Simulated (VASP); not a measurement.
# AlN (F-43m) in VASP: single point with PBE0

Aim: the single point of AlN with PBE0.

Program: VASP 6.6.1. These are calculated values, not measurements. Logs are shortened: lines on timing, memory, paths and dates and some standing lists are left out, and cuts for length are marked.

## (1) The cell of the first run

The structure is cubic, space group F-43m (No. 216). Conventional cell: a = 4.403 Å, b = 4.403 Å, c = 4.403 Å, α = 90.00°, β = 90.00°, γ = 90.00°. Al (site symmetry -43m) has 4 N at 1.91 Å within 2.5 Å. Within 2.5 Å of N (site symmetry -43m) lie 4 Al at 1.91 Å.

## (2) Single point, PBE0

POSCAR

```
AlN
1.0
    3.1135143291      0.0000000000      0.0000000000
    0.0000000000      4.4031741909      0.0000000000
    0.0000000000      0.0000000000      3.1135143291
Al N
2 2
Direct
    0.0000000000      0.0000000000      0.0000000000
    0.5000000000      0.5000000000      0.5000000000
    0.0000000000      0.2500000000      0.5000000000
    0.5000000000      0.7500000000      0.0000000000
```

INCAR.step1

```
  PREC = Accurate
  ENCUT = 520
  EDIFF = 1E-5
  ISMEAR = 0
  SIGMA = 0.01
  LREAL = False
  LASPH = True
  NELM = 120
  ALGO = Normal
  ISIF = 2
  LWAVE = True
  LCHARG = False
  NBANDS = 16
  GGA = PE
  GGA_COMPAT = False
```

INCAR.step2

```
  PREC = Accurate
  ENCUT = 520
  EDIFF = 1E-6
  ISMEAR = 0
  SIGMA = 0.01
  LREAL = False
  LASPH = True
  NELM = 120
  ALGO = Normal
  ISIF = 2
  LWAVE = False
  LCHARG = False
  GGA = PE
  LHFCALC = True
  AEXX = 0.25
  PRECFOCK = Normal
  NBANDS = 16
  ISTART = 1
  GGA_COMPAT = False
```

KPOINTS

```
regular mesh
0
Gamma
  6 4 6
```

Potentials or basis: VASP PAW PBE potentials, release 64 (Al, N).

On the command line:

```sh
> cat potpaw_PBE.64/Al/POTCAR potpaw_PBE.64/N/POTCAR > POTCAR
> cp INCAR.step1 INCAR
> mpirun -np 1 vasp_std > vasp.out
> cp INCAR.step2 INCAR
> mpirun -np 1 vasp_std > vasp.out
```

OUTCAR:

```text
PREC = Accurate
   ENCUT = 520
   EDIFF = 1E-6
   ISMEAR = 0
   LREAL = False
   LASPH = True
   NELM = 120
   ISIF = 2
   GGA = PE
   LHFCALC = True
   AEXX = 0.25
   PRECFOCK = Normal
   ISTART = 1

 ion  position               nearest neighbor table
   1  0.000  0.000  0.000-   3 1.91   4 1.91   3 1.91   4 1.91   2 3.11   2 3.11   2 3.11   2 3.11
                             2 3.11   2 3.11   2 3.11   2 3.11
   2  0.500  0.500  0.500-   3 1.91   4 1.91   4 1.91   3 1.91   1 3.11   1 3.11   1 3.11   1 3.11
                             1 3.11   1 3.11   1 3.11   1 3.11
   3  0.000  0.250  0.500-   1 1.91   2 1.91   1 1.91   2 1.91
   4  0.500  0.750  0.000-   1 1.91   2 1.91   2 1.91   1 1.91

  LATTYP: Found a simple tetragonal cell.
 ALAT       =     3.1135143291
 C/A-ratio  =     1.4142135624

  Lattice vectors:

 A1 = (  -3.1135143291,   0.0000000000,   0.0000000000)
 A2 = (   0.0000000000,   0.0000000000,   3.1135143291)
 A3 = (   0.0000000000,   4.4031741909,   0.0000000000)

Analysis of symmetry for initial positions (statically):
=====================================================================
 Subroutine PRICEL returns following result:

  LATTYP: Found a face centered cubic cell.
 ALAT       =     4.4031741909

  Lattice vectors:

 A1 = (  -1.5567571646,   2.2015870954,   1.5567571646)
 A2 = (   0.0000000000,   0.0000000000,   3.1135143291)
 A3 = (   1.5567571646,   2.2015870955,   1.5567571646)

   2 primitive cells build up your supercell.

 Routine SETGRP: Setting up the symmetry group for a
 simple tetragonal supercell.

 Subroutine GETGRP returns: Found  8 space group operations
 (whereof  8 operations were pure point group operations)
 out of a pool of 16 trial point group operations.

The static configuration has the point symmetry D_2d.

Analysis of symmetry for dynamics (positions and initial velocities):
=====================================================================
 Subroutine PRICEL returns following result:

  LATTYP: Found a face centered cubic cell.
 ALAT       =     4.4031741909

  Lattice vectors:

 A1 = (  -1.5567571646,   2.2015870954,   1.5567571646)
 A2 = (   0.0000000000,   0.0000000000,   3.1135143291)
 A3 = (   1.5567571646,   2.2015870955,   1.5567571646)
[... 116 lines left out ...]
   ISIF   =      2    stress and relaxation
   ISYM   =      3    0-nonsym 1-usesym 2-fastsym
   POTIM  = 0.5000    time-step for ionic-motion
   TEBEG  =    0.0;   TEEND  =   0.0 temperature during run
   PSTRESS=    0.0 pullay stress
   NELECT =      16.0000    total number of electrons
   NUPDOWN=      -1.0000    fix difference up-down
   EMIN   =  10.00;   EMAX   =-10.00  energy-range for DOS
   EFERMI =   0.00;   METHOD = LEGACY
   ISMEAR =     0;   SIGMA  =   0.01  broadening in eV -4-tet -1-fermi 0-gaus
   EFERMI_NEDOS =   21; number of points for ismear=-14 and -15
   IALGO  =     38    algorithm
   IMIX   =      1    mixing-type and parameters
     AMIX     =   0.40;   BMIX     =  1.00
     AMIX_MAG =   1.60;   BMIX_MAG =  1.00
  volume/ion in A,a.u.               =      10.67        72.01
  Fermi-wavevector in a.u.,A,eV,Ry     =   1.180390  2.230614 18.957286  1.393321
  Thomas-Fermi vector in A             =   2.316684
   LORBIT       =      0    0 simple, 1 ext, 2 COOP (PROOUT), +10 PAW based schemes
   GGA     = PE    functional components
   LHFCALC =     T    Hartree Fock is set to
   PRECFOCK=normal    Normal, Fast or Accurate (Low or Medium for compatibility)
   ENCUT4O =  -1.0   cutoff for four orbital integrals eV
   NKREDX  =     1    reduce k-point grid by
   NKREDY  =     1    reduce k-point grid by
   NKREDZ  =     1    reduce k-point grid by
   AEXX    =    0.2500 exact exchange contribution
   HFSCREEN=    0.0000 screening length (either q_TF or 0.3 A-1)
   HFSCREENC=   0.0000 screening length for correlation (either q_TF or 0.3 A-1)
   ENCUTFOCK=  -1.0 apply spherical cutoff to Coloumb kernel
   IVDW    =     0    specifies the selected vdW correction
   LEPSILON=     F    determine dielectric tensor
   LRPA    =     F    only Hartree local field effects (RPA)
 non-spin polarized calculation
 Gauss-broadening in eV      SIGMA  =   0.01
  energy-cutoff  :      520.00
  volume of cell :       42.68
 maximum number of plane-waves:      1176
 NGX is ok and might be reduce to    24

 number of electron      15.9999997 magnetization

 Free energy of the ion-electron system (eV)
  ---------------------------------------------------
  ext. energy  EPLUGINS =         0.00000000
  ---------------------------------------------------
  free energy    TOTEN  =       -36.62177743 eV

  energy without entropy =      -36.62177743  energy(sigma->0) =      -36.62177743

 E-fermi :   4.5479     XC(G=0):  -8.5303

 val. band max:        4.4413151609   @ k =   0.0000   0.0000   0.0000
 cond. band min:       9.7139397339   @ k =   0.5000   0.0000   0.5000
 fundamental gap:      5.2726245729
 Fermi energy:         4.5479120584

 k-point     1 :       0.0000    0.0000    0.0000
  band No.  band energies     occupation
      1     -11.9268      2.00000
      2      -9.1539      2.00000
      3      -0.8468      2.00000
      4       2.5071      2.00000
      5       2.5071      2.00000
      6       4.4409      2.00000
[... 433 lines left out ...]
      3      -0.0473      2.00000
      4      -0.0122      2.00000
      5       0.3537      2.00000
      6       2.3176      2.00000
[... 8 lines left out ...]
     15      20.4731      0.00000
     16      20.7960      0.00000

 [... further k-points ...]

------------------------ aborting loop because EDIFF is reached ----------------------------------------

  FORCE on cell =-STRESS in cart. coord.  units (eV):
  Direction    XX          YY          ZZ          XY          YZ          ZX
  --------------------------------------------------------------------------------------
  -------------------------------------------------------------------------------------
  Total       -1.4437692     -1.4513363     -1.4437692      0.0000000      0.0000000      0.0000000
  in kB      -54.1926967    -54.4767310    -54.1926967      0.0000000      0.0000000      0.0000000
  external PRESSURE =     -54.2873748 kB  Pullay stress =       0.0000000 kB

 VOLUME and BASIS-vectors are now :
 -----------------------------------------------------------------------------
  energy-cutoff  :      520.00
  volume of cell :       42.68
      direct lattice vectors                 reciprocal lattice vectors
     3.113514329  0.000000000  0.000000000     0.321180471  0.000000000  0.000000000
     0.000000000  4.403174191  0.000000000     0.000000000  0.227108889  0.000000000
     0.000000000  0.000000000  3.113514329     0.000000000  0.000000000  0.321180471

 POSITION                                       TOTAL-FORCE (eV/Angst)
 -----------------------------------------------------------------------------------
      0.00000      0.00000      0.00000         0.000000     -0.000000     -0.000000
      1.55676      2.20159      1.55676         0.000000     -0.000000     -0.000000
      0.00000      1.10079      1.55676        -0.000000     -0.000000      0.000000
      1.55676      3.30238      0.00000         0.000000      0.000000      0.000000
 -----------------------------------------------------------------------------------
    total drift:                                0.000000      0.000000     -0.000000

  FREE ENERGIE OF THE ION-ELECTRON SYSTEM (eV)
  ---------------------------------------------------
  free  energy   TOTEN  =       -36.6217774348 eV

  energy  without entropy=      -36.6217774348  energy(sigma->0) =      -36.62177743
```

OUTCAR.step1:

```text
PREC = Accurate
   ENCUT = 520
   EDIFF = 1E-5
   ISMEAR = 0
   LREAL = False
[... 704 lines left out ...]
      0.00000      0.00000      0.00000        -0.000000      0.000000     -0.000000
      1.55676      2.20159      1.55676         0.000000      0.000000     -0.000000
      0.00000      1.10079      1.55676        -0.000000     -0.000000      0.000000
      1.55676      3.30238      0.00000        -0.000000     -0.000000      0.000000
 -----------------------------------------------------------------------------------
    total drift:                                0.000000     -0.000000     -0.000000

  FREE ENERGIE OF THE ION-ELECTRON SYSTEM (eV)
  ---------------------------------------------------
  free  energy   TOTEN  =       -29.6935470225 eV

  energy  without entropy=      -29.6935470225  energy(sigma->0) =      -29.69354702
```

Wall time 49 min (1 thread of Intel Xeon 8259CL, shared host); peak memory 0.18 GiB.

Results:

* Free energy: -36.6218 eV
* Pressure: -5.4 GPa
* Band gap on the k mesh: 5.27 eV

Caveat: the cell stands under tension; the PAW data sets were made with another functional, which shifts forces and pressure a little. A k mesh can miss the band edges.
